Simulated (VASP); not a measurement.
# KTlCr2F6 (Fm-3m) in VASP: a series of runs

Aim: see how the results for KTlCr2F6 move with the level of theory and the settings. Levels: r2SCAN, r2SCAN+D3(BJ). Tasks: single point.

Program: VASP 6.6.1. These are calculated values, not measurements. Logs are shortened: lines on timing, memory, paths and dates and some standing lists are left out, and cuts for length are marked.

### 1 The cell of the first run

Symmetry: Fm-3m, No. 225, cubic system. The conventional cell has a = 8.222 Å, b = 8.222 Å, c = 8.222 Å, α = 90.00°, β = 90.00°, γ = 90.00°. Within 2.6 Å of F (site symmetry 4mm) lie 1 Tl at 1.93 Å and 1 K at 2.18 Å. Within 2.9 Å of K (site symmetry m-3m) lie 6 F at 2.18 Å. Within 3.8 Å of Cr (site symmetry -43m) lie 12 F at 2.91 Å and 4 K at 3.56 Å and 4 Tl at 3.56 Å. Within 2.6 Å of Tl (site symmetry m-3m) lie 6 F at 1.93 Å.

### 2 Single point, r2SCAN

POSCAR reads:

```
KTlCr2F6
1.0
    0.0000000000      4.1112300000      4.1112300000
    4.1112300000      0.0000000000      4.1112300000
    4.1112300000      4.1112300000      0.0000000000
F K Cr Tl
6 1 2 1
Direct
    0.7650000000      0.2350000000      0.2350000000
    0.2350000000      0.7650000000      0.2350000000
    0.2350000000      0.7650000000      0.7650000000
    0.7650000000      0.2350000000      0.7650000000
    0.2350000000      0.2350000000      0.7650000000
    0.7650000000      0.7650000000      0.2350000000
    0.5000000000      0.5000000000      0.5000000000
    0.2500000000      0.2500000000      0.2500000000
    0.7500000000      0.7500000000      0.7500000000
    0.0000000000      0.0000000000      0.0000000000
```

INCAR.step1 reads:

```
SYSTEM = KTlCr2F6
  ALGO = Normal
  EDIFF = 1E-4
  ENCUT = 520
  GGA = PE
  ISMEAR = -1
  LASPH = .True.
  LCHARG = .False.
  LREAL = .False.
  LWAVE = .True.
  NBANDS = 55
  NELM = 100
  PREC = Accurate
  SIGMA = 0.0699
```

INCAR.step2 reads:

```
SYSTEM = KTlCr2F6
  ALGO = Normal
  EDIFF = 1E-6
  ENCUT = 520
  ISIF = 2
  ISMEAR = -1
  ISTART = 1
  LASPH = .True.
  LCHARG = .True.
  LELF = .True.
  LMIXTAU = .True.
  LREAL = .False.
  LVHAR = .True.
  LWAVE = .False.
  METAGGA = R2SCAN
  NBANDS = 55
  NELM = 100
  PREC = Accurate
  SIGMA = 0.0699
```

KPOINTS reads:

```
k-points
0
Gamma
  4 4 4
  0 0 0
```

Potentials or basis: VASP PAW PBE potentials, release 64 (F, K_sv, Cr_pv, Tl_d).

Started as:

```console
> cat potpaw_PBE.64/F/POTCAR potpaw_PBE.64/K_sv/POTCAR potpaw_PBE.64/Cr_pv/POTCAR potpaw_PBE.64/Tl_d/POTCAR > POTCAR
> cp INCAR.step1 INCAR
> mpirun -np 1 vasp_std > vasp.out
> cp INCAR.step2 INCAR
> mpirun -np 1 vasp_std > vasp.out
```

OUTCAR:

```text
SYSTEM = KTlCr2F6
   EDIFF = 1E-6
   ENCUT = 520
   ISIF = 2
   ISMEAR = -1
   ISTART = 1
   LASPH = .True.
   LREAL = .False.
   METAGGA = R2SCAN
   NELM = 100
   PREC = Accurate

 ion  position               nearest neighbor table
   1  0.765  0.235  0.235-  10 1.93   7 2.18
   2  0.235  0.765  0.235-  10 1.93   7 2.18
   3  0.235  0.765  0.765-  10 1.93   7 2.18
   4  0.765  0.235  0.765-  10 1.93   7 2.18
   5  0.235  0.235  0.765-  10 1.93   7 2.18
   6  0.765  0.765  0.235-  10 1.93   7 2.18
   7  0.500  0.500  0.500-   1 2.18   2 2.18   3 2.18   4 2.18   5 2.18   6 2.18
   8  0.250  0.250  0.250-  10 3.56  10 3.56  10 3.56  10 3.56
   9  0.750  0.750  0.750-  10 3.56  10 3.56  10 3.56  10 3.56
  10  0.000  0.000  0.000-   1 1.93   2 1.93   3 1.93   4 1.93   5 1.93   6 1.93   8 3.56   9 3.56
                             9 3.56   9 3.56   9 3.56   8 3.56   8 3.56   8 3.56

  LATTYP: Found a face centered cubic cell.
 ALAT       =     8.2224600000

  Lattice vectors:

 A1 = (   0.0000000000,   4.1112300000,   4.1112300000)
 A2 = (   4.1112300000,   0.0000000000,   4.1112300000)
 A3 = (   4.1112300000,   4.1112300000,   0.0000000000)

Analysis of symmetry for initial positions (statically):
=====================================================================
 Subroutine PRICEL returns:
 Original cell was already a primitive cell.

 Routine SETGRP: Setting up the symmetry group for a
 face centered cubic supercell.

 Subroutine GETGRP returns: Found 48 space group operations
 (whereof 48 operations were pure point group operations)
 out of a pool of 48 trial point group operations.

The static configuration has the point symmetry O_h .

Analysis of symmetry for dynamics (positions and initial velocities):
=====================================================================
 Subroutine PRICEL returns:
 Original cell was already a primitive cell.

 Routine SETGRP: Setting up the symmetry group for a
 face centered cubic supercell.

 Subroutine GETGRP returns: Found 48 space group operations
 (whereof 48 operations were pure point group operations)
 out of a pool of 48 trial point group operations.

The dynamic configuration has the point symmetry O_h .

 Subroutine INISYM returns: Found 48 space group operations
 (whereof 48 operations are pure point group operations),
 and found     1 'primitive' translations

----------------------------------------------------------------------------------------

                                     Primitive cell

  volume of cell :     138.9778

  direct lattice vectors                    reciprocal lattice vectors
     0.000000000  4.111230000  4.111230000    -0.121618105  0.121618105  0.121618105
     4.111230000  0.000000000  4.111230000     0.121618105 -0.121618105  0.121618105
     4.111230000  4.111230000  0.000000000     0.121618105  0.121618105 -0.121618105

  length of vectors
     5.814157224  5.814157224  5.814157224     0.210648736  0.210648736  0.210648736

  position of ions in fractional coordinates (direct lattice)
     0.765000000  0.235000000  0.235000000
     0.235000000  0.765000000  0.235000000
     0.235000000  0.765000000  0.765000000
     0.765000000  0.235000000  0.765000000
     0.235000000  0.235000000  0.765000000
     0.765000000  0.765000000  0.235000000
     0.500000000  0.500000000  0.500000000
     0.250000000  0.250000000  0.250000000
     0.750000000  0.750000000  0.750000000
     0.000000000  0.000000000  0.000000000

  ion indices of the primitive-cell ions
   primitive index   ion index
                 1           1
                 2           2
                 3           3
                 4           4
                 5           5
                 6           6
                 7           7
                 8           8
                 9           9
                10          10

----------------------------------------------------------------------------------------

 KPOINTS: k-points

Automatic generation of k-mesh.
 Grid dimensions read from file:
 generate k-points for:    4    4    4

 Generating k-lattice:

  Cartesian coordinates                     Fractional coordinates (reciprocal lattice)
    -0.030404526  0.030404526  0.030404526     0.250000000  0.000000000  0.000000000
     0.030404526 -0.030404526  0.030404526     0.000000000  0.250000000  0.000000000
     0.030404526  0.030404526 -0.030404526     0.000000000  0.000000000  0.250000000

  Length of vectors
     0.052662184  0.052662184  0.052662184

  Shift w.r.t. Gamma in fractional coordinates (k-lattice)
     0.000000000  0.000000000  0.000000000

 Subroutine IBZKPT returns following result:
 ===========================================

 Found      8 irreducible k-points:

 Following reciprocal coordinates:
            Coordinates               Weight
  0.000000  0.000000  0.000000      1.000000
  0.250000  0.000000  0.000000      8.000000
  0.500000  0.000000  0.000000      4.000000
  0.250000  0.250000  0.000000      6.000000
  0.500000  0.250000  0.000000     24.000000
 -0.250000  0.250000  0.000000     12.000000
  0.500000  0.500000  0.000000      3.000000
 -0.250000  0.500000  0.250000      6.000000
   k-points           NKPTS =      8   k-points in BZ     NKDIM =      8   number of bands    NBANDS=     55
   number of dos      NEDOS =    301   number of ions     NIONS =     10
   total plane-waves  NPLWV = 110592
   dimension x,y,z NGX =    48 NGY =   48 NGZ =   48
   dimension x,y,z NGXF=    96 NGYF=   96 NGZF=   96
   ions per type =               6   1   2   1
   NGX,Y,Z   is equivalent  to a cutoff of  13.72, 13.72, 13.72 a.u.
   NGXF,Y,Z  is equivalent  to a cutoff of  27.45, 27.45, 27.45 a.u.
 SYSTEM =  KTlCr2F6
   PREC   = accura    normal or accurate (medium, high low for compatibility)
   ISTART =      1    job   : 0-new  1-cont  2-samecut
   ICHARG =      0    charge: 1-file 2-atom 10-const
   ISPIN  =      1    spin polarized calculation?
   LNONCOLLINEAR =      F non collinear calculations
   LSORBIT =      F    spin-orbit coupling
   LASPH  =      T    aspherical Exc in radial PAW
   ENCUT  =  520.0 eV  38.22 Ry    6.18 a.u.  10.81 10.81 10.81*2*pi/ulx,y,z
   NELM   =    100;   NELMIN=  2; NELMDL=  0     # of ELM steps
   EDIFF  = 0.1E-05   stopping-criterion for ELM
   LREAL  =      F    real-space projection
   EDIFFG = 0.1E-04   stopping-criterion for IOM
   NSW    =      0    number of steps for IOM
   IBRION =     -1    ionic relax: 0-MD 1-quasi-New 2-CG
   NFREE  =      0    steps in history (QN), initial steepest desc. (CG)
   ISIF   =      2    stress and relaxation
   ISYM   =      2    0-nonsym 1-usesym 2-fastsym
   POTIM  = 0.5000    time-step for ionic-motion
   TEBEG  =    0.0;   TEEND  =   0.0 temperature during run
   PSTRESS=    0.0 pullay stress
   NELECT =      88.0000    total number of electrons
   NUPDOWN=      -1.0000    fix difference up-down
   EMIN   =  10.00;   EMAX   =-10.00  energy-range for DOS
   EFERMI =   0.00;   METHOD = LEGACY
   ISMEAR =    -1;   SIGMA  =   0.07  broadening in eV -4-tet -1-fermi 0-gaus
   EFERMI_NEDOS =   21; number of points for ismear=-14 and -15
   IALGO  =     38    algorithm
   IMIX   =      4    mixing-type and parameters
     AMIX     =   0.40;   BMIX     =  1.00
     AMIX_MAG =   1.60;   BMIX_MAG =  1.00
  volume/ion in A,a.u.               =      13.90        93.79
  Fermi-wavevector in a.u.,A,eV,Ry     =   1.405791  2.656559 26.888473  1.976247
  Thomas-Fermi vector in A             =   2.528216
   LORBIT       =      0    0 simple, 1 ext, 2 COOP (PROOUT), +10 PAW based schemes
   METAGGA = R2SCAN    functional components
   LHFCALC =     F    Hartree Fock is set to
   AEXX    =    0.0000 exact exchange contribution
   IVDW    =     0    specifies the selected vdW correction
   LEPSILON=     F    determine dielectric tensor
   LRPA    =     F    only Hartree local field effects (RPA)
 non-spin polarized calculation
  energy-cutoff  :      520.00
  volume of cell :      138.98
 maximum number of plane-waves:      3759
 NGX is ok and might be reduce to    48
   NGX = 21   NGY = 21   NGZ = 21

 number of electron      87.9999997 magnetization

 Free energy of the ion-electron system (eV)
  ---------------------------------------------------
  ext. energy  EPLUGINS =         0.00000000
  ---------------------------------------------------
  free energy    TOTEN  =      -109.56266281 eV

  energy without entropy =     -109.31459467  energy(sigma->0) =     -109.43862874

 E-fermi :   4.9228     XC(G=0): -10.6813

 val. band max:        4.9156185360   @ k =   0.5000   0.0000   0.0000
 cond. band min:       4.9268244312   @ k =   0.2500   0.2500   0.0000
 fundamental gap:      0.0112058951
 Fermi energy:         4.9228197235

 k-point     1 :       0.0000    0.0000    0.0000
  band No.  band energies     occupation
      1     -39.6928      2.00000
      2     -39.6927      2.00000
      3     -39.6913      2.00000
      4     -39.6913      2.00000
      5     -39.6911      2.00000
      6     -39.6897      2.00000
[... 47 lines left out ...]
     54      10.4603      0.00000
     55      10.4604      0.00000

 k-point     2 :       0.2500    0.0000    0.0000
  band No.  band energies     occupation
      1     -39.6926      2.00000
      2     -39.6925      2.00000
      3     -39.6915      2.00000
      4     -39.6914      2.00000
      5     -39.6911      2.00000
      6     -39.6900      2.00000
[... 47 lines left out ...]
     54      10.4420      0.00000
     55      10.7238      0.00000

 k-point     3 :       0.5000    0.0000    0.0000
  band No.  band energies     occupation
      1     -39.6921      2.00000
      2     -39.6921      2.00000
      3     -39.6919      2.00000
      4     -39.6919      2.00000
      5     -39.6905      2.00000
      6     -39.6905      2.00000
[... 47 lines left out ...]
     54      10.5851      0.00000
     55      11.1273      0.00000

 k-point     4 :       0.2500    0.2500    0.0000
  band No.  band energies     occupation
      1     -39.6929      2.00000
      2     -39.6928      2.00000
      3     -39.6912      2.00000
      4     -39.6911      2.00000
      5     -39.6907      2.00000
      6     -39.6904      2.00000
[... 47 lines left out ...]
     54       9.8132      0.00000
     55      11.1179      0.00000

 k-point     5 :       0.5000    0.2500    0.0000
  band No.  band energies     occupation
      1     -39.6928      2.00000
      2     -39.6926      2.00000
      3     -39.6914      2.00000
      4     -39.6913      2.00000
      5     -39.6913      2.00000
      6     -39.6897      2.00000
[... 47 lines left out ...]
     54       9.6863      0.00000
     55      10.7658      0.00000

 k-point     6 :      -0.2500    0.2500    0.0000
  band No.  band energies     occupation
      1     -39.6922      2.00000
      2     -39.6920      2.00000
      3     -39.6920      2.00000
      4     -39.6919      2.00000
      5     -39.6915      2.00000
      6     -39.6896      2.00000
[... 47 lines left out ...]
     54      10.6407      0.00000
     55      10.6572      0.00000

 k-point     7 :       0.5000    0.5000    0.0000
  band No.  band energies     occupation
      1     -39.6930      2.00000
      2     -39.6929      2.00000
      3     -39.6917      2.00000
      4     -39.6911      2.00000
      5     -39.6910      2.00000
      6     -39.6894      2.00000
[... 47 lines left out ...]
     54       9.2234      0.00000
     55      10.3317      0.00000

 k-point     8 :      -0.2500    0.5000    0.2500
  band No.  band energies     occupation
      1     -39.6931      2.00000
      2     -39.6920      2.00000
      3     -39.6919      2.00000
      4     -39.6916      2.00000
      5     -39.6910      2.00000
      6     -39.6895      2.00000
[... 47 lines left out ...]
     54      10.6111      0.00000
     55      10.6113      0.00000

------------------------ aborting loop because EDIFF is reached ----------------------------------------

  FORCE on cell =-STRESS in cart. coord.  units (eV):
  Direction    XX          YY          ZZ          XY          YZ          ZX
  --------------------------------------------------------------------------------------
  -------------------------------------------------------------------------------------
  Total       30.3815646     30.3815646     30.3815646     -0.0000000     -0.0000000      0.0000000
  in kB      350.2477883    350.2477883    350.2477883     -0.0000000     -0.0000000      0.0000000
  external PRESSURE =     350.2477883 kB  Pullay stress =       0.0000000 kB

 VOLUME and BASIS-vectors are now :
 -----------------------------------------------------------------------------
  energy-cutoff  :      520.00
  volume of cell :      138.98
      direct lattice vectors                 reciprocal lattice vectors
     0.000000000  4.111230000  4.111230000    -0.121618105  0.121618105  0.121618105
     4.111230000  0.000000000  4.111230000     0.121618105 -0.121618105  0.121618105
     4.111230000  4.111230000  0.000000000     0.121618105  0.121618105 -0.121618105

 POSITION                                       TOTAL-FORCE (eV/Angst)
 -----------------------------------------------------------------------------------
      1.93228      4.11123      4.11123         3.847717     -0.000000     -0.000000
      4.11123      1.93228      4.11123         0.000000      3.847717     -0.000000
      6.29018      4.11123      4.11123        -3.847717     -0.000000     -0.000000
      4.11123      6.29018      4.11123         0.000000     -3.847717     -0.000000
      4.11123      4.11123      1.93228         0.000000     -0.000000      3.847717
      4.11123      4.11123      6.29018         0.000000     -0.000000     -3.847717
      4.11123      4.11123      4.11123        -0.000000     -0.000000     -0.000000
      2.05561      2.05561      2.05561         0.000000      0.000000     -0.000000
      6.16685      6.16685      6.16685        -0.000000     -0.000000      0.000000
      0.00000      0.00000      0.00000         0.000000     -0.000000     -0.000000
 -----------------------------------------------------------------------------------
    total drift:                               -0.000000     -0.000000     -0.000000

  FREE ENERGIE OF THE ION-ELECTRON SYSTEM (eV)
  ---------------------------------------------------
  free  energy   TOTEN  =      -109.5626628147 eV

  energy  without entropy=     -109.3145946656  energy(sigma->0) =     -109.43862874
```

Wall time 13 min (1 thread of AMD EPYC 7R43 (Zen 3), shared host); peak memory 0.35 GiB.

Results:

```yaml
Free_energy: -109.5627 eV
Pressure: 35.0 GPa
Largest_force: 3.848 eV/Å
Band_gap_on_the_k_mesh: zero (band 44 reaches 5.03 eV, above the bottom of band 45 at 4.89 eV)
```

Forces on the atoms (eV/Å):
```
F    3.848  0.000  0.000
F    0.000  3.848  0.000
F   -3.848  0.000  0.000
F    0.000 -3.848  0.000
F    0.000  0.000  3.848
F    0.000  0.000 -3.848
K    0.000  0.000  0.000
Cr   0.000  0.000  0.000
Cr   0.000  0.000  0.000
Tl   0.000  0.000  0.000
```

Caveat: the PAW data sets were made with another functional, which shifts forces and pressure a little; spin-orbit coupling is left out, which moves the levels of the heavy elements; the run has no spin polarisation; semilocal functionals often make such compounds metallic where correlation or magnetic order opens a gap, which also shifts bond lengths.

### 3 Single point, r2SCAN+D3(BJ)

POSCAR is that of step 2.

INCAR.step1 reads:

```
SYSTEM = KTlCr2F6
ALGO = Normal
EDIFF = 1E-4
ENCUT = 520
GGA = PE
ISMEAR = -1
LASPH = .True.
LCHARG = .False.
LREAL = .False.
LWAVE = .True.
NBANDS = 55
NELM = 60
PREC = Accurate
SIGMA = 0.0699
```

INCAR.step2 reads:

```
SYSTEM = KTlCr2F6
ALGO = Normal
EDIFF = 1E-7
ENCUT = 520
ISIF = 2
ISMEAR = -1
ISTART = 1
IVDW = 12
LASPH = .True.
LCHARG = .False.
LMIXTAU = .True.
LREAL = .False.
LWAVE = .False.
METAGGA = R2SCAN
NBANDS = 55
NELM = 60
PREC = Accurate
SIGMA = 0.0699
VDW_A1 = 0.49484001
VDW_A2 = 5.73083694
VDW_S6 = 1.0
VDW_S8 = 0.78981345
```

KPOINTS is that of step 2.

Potentials or basis: VASP PAW PBE potentials, release 64 (F, K_sv, Cr_pv, Tl_d).

Started as:

```console
> cat potpaw_PBE.64/F/POTCAR potpaw_PBE.64/K_sv/POTCAR potpaw_PBE.64/Cr_pv/POTCAR potpaw_PBE.64/Tl_d/POTCAR > POTCAR
> cp INCAR.step1 INCAR
> mpirun -np 1 vasp_std > vasp.out
> cp INCAR.step2 INCAR
> mpirun -np 1 vasp_std > vasp.out
```

It took 13 min on 1 thread of AMD EPYC 7R43 (Zen 3), shared host; peak memory 0.35 GiB.

It converged, with:

```
Free energy                : -110.4601 eV
Pressure                   : 34.0 GPa
Largest force              : 3.848 eV/Å
Band gap on the k mesh     : zero (band 44 reaches 5.03 eV, above the bottom of band 45 at 4.89 eV)
Dispersion energy per atom : -0.090 eV
```

Forces on the atoms (eV/Å):
```
F    3.848  0.000  0.000
F    0.000  3.848  0.000
F   -3.848  0.000  0.000
F    0.000 -3.848  0.000
F    0.000  0.000  3.848
F    0.000  0.000 -3.848
K    0.000  0.000  0.000
Cr   0.000  0.000  0.000
Cr   0.000  0.000  0.000
Tl   0.000  0.000  0.000
```

Levels at points of the mesh, in eV from the Fermi level:
```tsv
k point	band 41	band 42	band 43	band 44	band 45	band 46	band 47	band 48
(0.00, 0.00, 0.00)	-1.13	-1.13	-0.53	-0.53	-0.04	-0.04	-0.04	0.13
(0.50, 0.00, 0.00)	-0.74	-0.74	-0.74	-0.01	0.04	0.19	0.19	0.22
(0.50, 0.50, 0.00)	-0.82	-0.70	-0.47	0.02	0.15	0.32	0.32	0.33
```

Caveat: three body term missing; the PAW data sets were made with another functional, which shifts forces and pressure a little; spin-orbit coupling is left out, which moves the levels of the heavy elements; the run has no spin polarisation; semilocal functionals often make such compounds metallic where correlation or magnetic order opens a gap, which also shifts bond lengths; pairwise dispersion overbinds metals, which lowers pressure and volume. Spin polarisation is off, so any magnetic state and its effect on volume and gap are missing.

[end of part 1 of 2]
